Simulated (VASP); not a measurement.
# AlGaN2 (P3m1) in VASP: further runs, part 2 of 2

VASP 6.6.1. Earlier steps stand in the parts before.

## 3. Single point, LDA (strain +0.030 along x and y, -0.030 along z)

The input, INCAR:

```
PREC     = Accurate       # precision mode
ENCUT    = 600            # plane-wave cutoff, eV
EDIFF    = 1E-6           # SCF threshold, eV
ISMEAR   = 0              # smearing method
SIGMA    = 0.05           # smearing width, eV
LREAL    = False          # projectors in reciprocal space
LASPH    = True           # aspherical terms in the spheres
NELM     = 120            # most SCF steps
ALGO     = Normal         # electronic algorithm
ISIF     = 2              # what is computed and relaxed
LWAVE    = False          # write WAVECAR
LCHARG   = False          # write CHGCAR
NBANDS   = 21             # bands
GGA_COMPAT= False
```

The input, KPOINTS:

```
Automatic mesh
0
Gamma
  9 9 6
```

The input, POSCAR:

```
AlGaN2
1.0
    3.2396411234      0.0000000000      0.0000000000
   -1.6198205617      2.8056115121      0.0000000000
    0.0000000000      0.0000000000      4.9439869181
Al Ga N
1 1 2
Direct
    0.0000000000      0.0000000000      0.9992637700
    0.6666666667      0.3333333333      0.4971742100
    0.6666666667      0.3333333333      0.1118036400
    0.0000000000      0.0000000000      0.6281583900
```

Potentials or basis: VASP PAW LDA potentials, release 64 (Al, Ga_d, N).

On the command line:

```sh
> cat potpaw_LDA.64/Al/POTCAR potpaw_LDA.64/Ga_d/POTCAR potpaw_LDA.64/N/POTCAR > POTCAR
> mpirun -np 1 vasp_std > vasp.out
```

OUTCAR:

```text
PREC = Accurate
   ENCUT = 600
   EDIFF = 1E-6
   ISMEAR = 0
   LREAL = False
   LASPH = True
   NELM = 120
   ISIF = 2

 ion  position               nearest neighbor table
   1  0.000  0.000  0.999-   4 1.83   3 1.95   3 1.95   3 1.95   2 3.09   2 3.09   2 3.09   2 3.11
                             2 3.11   2 3.11
   2  0.667  0.333  0.497-   3 1.91   4 1.98   4 1.98   4 1.98   1 3.09   1 3.09   1 3.09   1 3.11
                             1 3.11   1 3.11
   3  0.667  0.333  0.112-   2 1.91   1 1.95   1 1.95   1 1.95
   4  0.000  0.000  0.628-   1 1.83   2 1.98   2 1.98   2 1.98

  LATTYP: Found a hexagonal cell.
 ALAT       =     3.2396411234
 C/A-ratio  =     1.5260909248

  Lattice vectors:

 A1 = (   3.2396411234,   0.0000000000,   0.0000000000)
 A2 = (  -1.6198205617,   2.8056115121,   0.0000000000)
 A3 = (   0.0000000000,   0.0000000000,   4.9439869181)

Analysis of symmetry for initial positions (statically):
=====================================================================
 Subroutine PRICEL returns:
 Original cell was already a primitive cell.

 Routine SETGRP: Setting up the symmetry group for a
 hexagonal supercell.

 Subroutine GETGRP returns: Found  6 space group operations
 (whereof  6 operations were pure point group operations)
 out of a pool of 24 trial point group operations.

The static configuration has the point symmetry C_3v.

Analysis of symmetry for dynamics (positions and initial velocities):
=====================================================================
 Subroutine PRICEL returns:
 Original cell was already a primitive cell.

 Routine SETGRP: Setting up the symmetry group for a
 hexagonal supercell.

 Subroutine GETGRP returns: Found  6 space group operations
 (whereof  6 operations were pure point group operations)
 out of a pool of 24 trial point group operations.

The dynamic configuration has the point symmetry C_3v.

 Subroutine INISYM returns: Found  6 space group operations
[... 120 lines left out ...]
     AMIX     =   0.40;   BMIX     =  1.00
     AMIX_MAG =   1.60;   BMIX_MAG =  1.00
  volume/ion in A,a.u.               =      11.23        75.81
  Fermi-wavevector in a.u.,A,eV,Ry     =   1.364160  2.577889 25.319530  1.860933
  Thomas-Fermi vector in A             =   2.490500
   LORBIT       =      0    0 simple, 1 ext, 2 COOP (PROOUT), +10 PAW based schemes
   GGA     = CA    functional components
   LHFCALC =     F    Hartree Fock is set to
   AEXX    =    0.0000 exact exchange contribution
   IVDW    =     0    specifies the selected vdW correction
   LEPSILON=     F    determine dielectric tensor
   LRPA    =     F    only Hartree local field effects (RPA)
 non-spin polarized calculation
 Gauss-broadening in eV      SIGMA  =   0.05
  energy-cutoff  :      600.00
  volume of cell :       44.94
 maximum number of plane-waves:      1526
 NGX is ok and might be reduce to    28
   NGX = 13   NGY = 13   NGZ = 19

 number of electron      26.0000002 magnetization

 Free energy of the ion-electron system (eV)
  ---------------------------------------------------
  ext. energy  EPLUGINS =         0.00000000
  ---------------------------------------------------
  free energy    TOTEN  =       -30.15101912 eV

  energy without entropy =      -30.15101912  energy(sigma->0) =      -30.15101912

 E-fermi :   5.4305     XC(G=0): -11.5669

 val. band max:        5.2268237340   @ k =   0.0000   0.0000   0.0000
 cond. band min:       7.9110786312   @ k =   0.0000   0.0000   0.0000
 fundamental gap:      2.6842548972
 Fermi energy:         5.4304685505

 k-point     1 :       0.0000    0.0000    0.0000
  band No.  band energies     occupation
      1     -10.0879      2.00000
      2      -8.9651      2.00000
      3      -8.0091      2.00000
      4      -8.0091      2.00000
      5      -7.7895      2.00000
      6      -7.7895      2.00000
[... 565 lines left out ...]
     20      16.7122      0.00000
     21      18.0801      0.00000

 [... further k-points ...]

------------------------ aborting loop because EDIFF is reached ----------------------------------------

  FORCE on cell =-STRESS in cart. coord.  units (eV):
  Direction    XX          YY          ZZ          XY          YZ          ZX
  --------------------------------------------------------------------------------------
  -------------------------------------------------------------------------------------
  Total       -4.5564997     -4.5564997      1.8734275      0.0000000      0.0000000      0.0000000
  in kB     -162.4576544   -162.4576544     66.7952703      0.0000000      0.0000000      0.0000000
  external PRESSURE =     -86.0400128 kB  Pullay stress =       0.0000000 kB

 VOLUME and BASIS-vectors are now :
 -----------------------------------------------------------------------------
  energy-cutoff  :      600.00
  volume of cell :       44.94
      direct lattice vectors                 reciprocal lattice vectors
     3.239641123  0.000000000  0.000000000     0.308676166  0.178214267  0.000000000
    -1.619820562  2.805611512  0.000000000     0.000000000  0.356428535  0.000000000
     0.000000000  0.000000000  4.943986918     0.000000000  0.000000000  0.202265907

 POSITION                                       TOTAL-FORCE (eV/Angst)
 -----------------------------------------------------------------------------------
      0.00000      0.00000      4.94035        -0.000000     -0.000000      0.734307
      1.61982      0.93520      2.45802        -0.000000     -0.000000      0.678091
      1.61982      0.93520      0.55276        -0.000000     -0.000000     -0.486964
      0.00000      0.00000      3.10561         0.000000      0.000000     -0.925434
 -----------------------------------------------------------------------------------
    total drift:                               -0.000000     -0.000000     -0.000329

  FREE ENERGIE OF THE ION-ELECTRON SYSTEM (eV)
  ---------------------------------------------------
  free  energy   TOTEN  =       -30.1510191248 eV

  energy  without entropy=      -30.1510191248  energy(sigma->0) =      -30.15101912
```

stdout:

```text
POSCAR found type information on POSCAR AlGaN
 POSCAR found :  3 types and       4 ions
 scaLAPACK will be used
 LDA part: xc-table for (Slater(with rela. corr.)+CA(PZ))
 , standard interpolation
 POSCAR, INCAR and KPOINTS ok, starting setup
 FFT: planning ... GRIDC
 FFT: planning ... GRID_SOFT
 FFT: planning ... GRID
 WAVECAR not read
 entering main loop
```

Run time: 51 s. Hardware: 1 thread of Intel Xeon (Emerald Rapids), shared host; peak memory 0.21 GiB.

Results:

```
Free energy            : -30.1510 eV
Pressure               : -8.6 GPa
Largest force          : 0.925 eV/Å
Band gap on the k mesh : 2.68 eV
```

Forces in eV/Å, atoms in the order of the input:
```
Al   0.000  0.000  0.734
Ga   0.000  0.000  0.678
N    0.000  0.000 -0.487
N    0.000  0.000 -0.925
```

Levels at points of the mesh, in eV from the valence-band top:
| k point | band 9 | band 10 | band 11 | band 12 | band 13 | band 14 | band 15 | band 16 | band 17 | band 18 |
| --- | --- | --- | --- | --- | --- | --- | --- | --- | --- | --- |
| (0.00, 0.00, 0.00) | -1.29 | -1.29 | -0.09 | -0.09 | 0.00 | 2.68 | 4.72 | 9.67 | 9.67 | 9.75 |
| (0.00, 0.00, 0.50) | -2.77 | -0.99 | -0.99 | -0.41 | -0.41 | 4.48 | 5.17 | 8.98 | 9.52 | 9.74 |

Caveat: the cell differs from its parent crystal (strain +0.030 along x and y, -0.030 along z); the stress differs along the axes, from -16 to 7 GPa.
